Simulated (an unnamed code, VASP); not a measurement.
**Mg in VASP and in the unnamed code**

```
Mg
1.0
     0.00000    2.21647    2.21647
     2.21647    0.00000    2.21647
     2.21647    2.21647    0.00000
Mg
1
Direct
  0.00000 0.00000 0.00000
```

Alike in both runs: task single point; functional LDA; k mesh 16 × 16 × 16; occupations fermi-dirac, width 0.05 eV; no spin polarisation.

|  | VASP | unnamed code |
| --- | --- | --- |
| version | VASP 6.6.1 | unnamed code |
| potentials or method | VASP PAW LDA potentials, release 64 (Mg), cutoff 600 eV | all-electron LAPW, scalar-relativistic |

|  | VASP | unnamed code | unnamed code less VASP |
| --- | --- | --- | --- |
| gap on the k mesh at the Fermi level (eV) | none | none | - |
| pressure (GPa) | -0.3 | 0.0 | +0.35 |

LDA's correlation is that of Perdew and Zunger in VASP and of Perdew and Wang (1992) in the unnamed code. A gap of «none» marks a metal or a gap that the smearing closes. The unnamed code ran all-electron here, and VASP with PAW potentials.

Run times:

|  | VASP | unnamed code |
| --- | --- | --- |
| wall time | not given | 3.6 s |
| run on | 1 core | 1 thread |
| processor | Intel Xeon Platinum 8375C (Ice Lake) | Arm Neoverse V2 |
| launch command | `mpirun -np 1 vasp_std > vasp.out` | `dft run input.yaml --threads 1 --pin off --max-ram 2048MiB --backend cpu --events-out ev --progress --plain --runs-dir out` |

Each run was timed once on a shared host, so it is rough. A time includes anything else that the run computed. The unnamed code was a development build.
